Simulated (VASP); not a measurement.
## NiMoIrPdW: relaxation of cell and atoms with revPBE

Crystal: NiMoIrPdW.

```xyz
5
Lattice="4.1467 0.0000 0.0000 -2.0734 3.5911 0.0000 0.0000 0.0000 5.4163" Properties=species:S:1:pos:R:3 pbc="T T T"
Ni    0.0000    0.0000    0.1203
Mo    2.0734    1.1970    2.4913
Pd    0.0000    2.3941    4.0406
Ir    0.0000    2.3941    1.3888
W     2.0734    1.1970    5.4155
```

| Property | Result |
| --- | --- |
| Program | VASP 6.6.1 |
| Task | relaxation of cell and atoms |
| Functional | revPBE |
| Potentials or basis | VASP PAW PBE potentials, release 64 (Ni, Mo_sv, Pd, Ir, W_sv) |
| Cutoff | 600 eV |
| k mesh | 5 × 5 × 4 |
| Occupations | fermi-dirac, width 0.05 eV |
| Spin | collinear spin, ferromagnetic start |
| Starting moments | [1.0, 1.0, 0.0, 0.6, 0.0] μB |
| Dipole correction | no |
| Further INCAR settings | ALGO = Normal; EDIFF = 1e-06; IBRION = 2; EDIFFG = -0.01; NSW = 60; ISIF = 3 |

```json
{
 "Relaxed volume": "16.38 Å³/atom",
 "Relaxed cell": "a = 4.163 Å, b = 4.163 Å, c = 5.457 Å, α = 90.00°, β = 90.00°, γ = 120.00°",
 "Space group after relaxing (to 0.1 Å)": "P3m1 (No. 156)",
 "Energy gained by relaxing": "2.6 meV/atom",
 "Ionic steps": "40",
 "Pressure after relaxing": "0.0 GPa",
 "Largest force after relaxing": "0.004 eV/Å",
 "Net moment": "0.00 μB per cell",
 "Valence electrons inside the program's atomic spheres": "Ni 9.41; Mo 12.36; Pd 9.54; Ir 8.40; W 12.04"
}
```

Forces on the atoms (eV/Å):
```
Ni   0.000  0.000  0.004
Mo   0.000  0.000  0.001
Pd   0.000  0.000  0.001
Ir   0.000  0.000 -0.004
W    0.000  0.000 -0.002
```

Step by step:
| step | energy change (eV) | largest force (eV/Å) | pressure (GPa) | volume (Å³) |
| --- | --- | --- | --- | --- |
| 1 | 0.0000 | 0.1172 | 2.92 | 80.66 |
| 2 | 0.0344 | 0.5102 | -5.84 | 84.14 |
| 3 | -0.0099 | 0.2114 | -0.05 | 81.75 |
| 4 | -0.0117 | 0.0378 | -0.01 | 81.85 |
| 5 | -0.0117 | 0.0417 | 0.00 | 81.86 |
| 6 | -0.0120 | 0.0354 | -0.01 | 81.88 |
| 7 | -0.0120 | 0.0350 | -0.02 | 81.88 |
| 8 | -0.0121 | 0.0353 | 0.04 | 81.86 |
| 9 | -0.0124 | 0.0349 | 0.17 | 81.81 |
| 10 | -0.0125 | 0.0325 | 0.05 | 81.88 |
| 11 | -0.0125 | 0.0297 | -0.16 | 81.96 |
| 12 | -0.0125 | 0.0300 | -0.15 | 81.94 |
| 13 | -0.0125 | 0.0310 | -0.08 | 81.91 |
| 14 | -0.0125 | 0.0310 | -0.07 | 81.92 |
| 15 | -0.0125 | 0.0307 | -0.08 | 81.93 |
| 16 | -0.0125 | 0.0305 | -0.09 | 81.93 |
| 17 | -0.0126 | 0.0265 | -0.11 | 81.93 |
| 18 | -0.0127 | 0.0196 | -0.06 | 81.94 |
| 19 | -0.0127 | 0.0235 | -0.07 | 81.94 |
| 20 | -0.0127 | 0.0198 | 0.04 | 81.87 |
| 21 | -0.0127 | 0.0187 | 0.15 | 81.86 |
| 22 | -0.0127 | 0.0191 | 0.12 | 81.87 |
| 23 | -0.0127 | 0.0183 | -0.17 | 81.99 |
| 24 | -0.0128 | 0.0127 | -0.04 | 81.92 |
| 25 | -0.0128 | 0.0139 | -0.01 | 81.91 |
| 26 | -0.0128 | 0.0125 | 0.00 | 81.91 |
| 27 | -0.0128 | 0.0129 | 0.02 | 81.91 |
| 28 | -0.0128 | 0.0126 | -0.13 | 81.92 |
| 29 | -0.0127 | 0.0175 | 0.25 | 81.81 |
| 30 | -0.0128 | 0.0119 | 0.07 | 81.90 |
| 31 | -0.0128 | 0.0125 | 0.07 | 81.90 |
| 32 | -0.0128 | 0.0127 | 0.05 | 81.91 |
| 33 | -0.0128 | 0.0129 | 0.03 | 81.91 |
| 34 | -0.0128 | 0.0131 | 0.02 | 81.91 |
| 35 | -0.0128 | 0.0142 | -0.08 | 81.91 |
| 36 | -0.0128 | 0.0126 | 0.02 | 81.91 |
| 37 | -0.0128 | 0.0132 | 0.01 | 81.91 |
| 38 | -0.0128 | 0.0046 | 0.09 | 81.91 |
| 39 | -0.0128 | 0.0037 | 0.09 | 81.91 |
| 40 | -0.0128 | 0.0037 | 0.03 | 81.91 |

Final structure:
```xyz
5
Lattice="4.1633 0.0000 0.0000 -2.0817 3.6055 0.0000 0.0000 0.0000 5.4570" Properties=species:S:1:pos:R:3 pbc="T T T"
Ni    4.1633    0.0000    0.1458
Mo    2.0817    1.2018    2.4835
Pd    0.0000    2.4037    4.0677
Ir    0.0000    2.4037    1.4083
W     2.0817    1.2018    5.4523
```

Levels at points of the mesh, in eV from the Fermi level:
Spin up:
| k point | band 25 | band 26 | band 27 | band 28 | band 29 | band 30 | band 31 | band 32 | band 33 | band 34 |
| --- | --- | --- | --- | --- | --- | --- | --- | --- | --- | --- |
| (0.00, 0.00, 0.00) | -1.52 | -1.32 | -1.32 | -0.69 | 0.82 | 0.82 | 2.04 | 2.04 | 2.38 | 2.78 |
| (0.00, 0.00, 0.50) | -1.26 | -0.50 | -0.50 | -0.43 | 0.53 | 0.84 | 0.84 | 1.47 | 1.47 | 2.24 |
Spin down:
| k point | band 25 | band 26 | band 27 | band 28 | band 29 | band 30 | band 31 | band 32 | band 33 | band 34 |
| --- | --- | --- | --- | --- | --- | --- | --- | --- | --- | --- |
| (0.00, 0.00, 0.00) | -1.52 | -1.32 | -1.32 | -0.69 | 0.82 | 0.82 | 2.04 | 2.04 | 2.38 | 2.78 |
| (0.00, 0.00, 0.50) | -1.26 | -0.50 | -0.50 | -0.43 | 0.53 | 0.84 | 0.84 | 1.47 | 1.47 | 2.24 |

It took 98 min on 1 thread of Oxide Virtual Turin-like Processor (shared host), peak memory 0.41 GiB.

Caveat: the moments typed at the start vanished in this run; the PAW data sets were made with another functional, which shifts forces and pressure a little; spin-orbit coupling is left out, which moves the levels of the heavy elements.
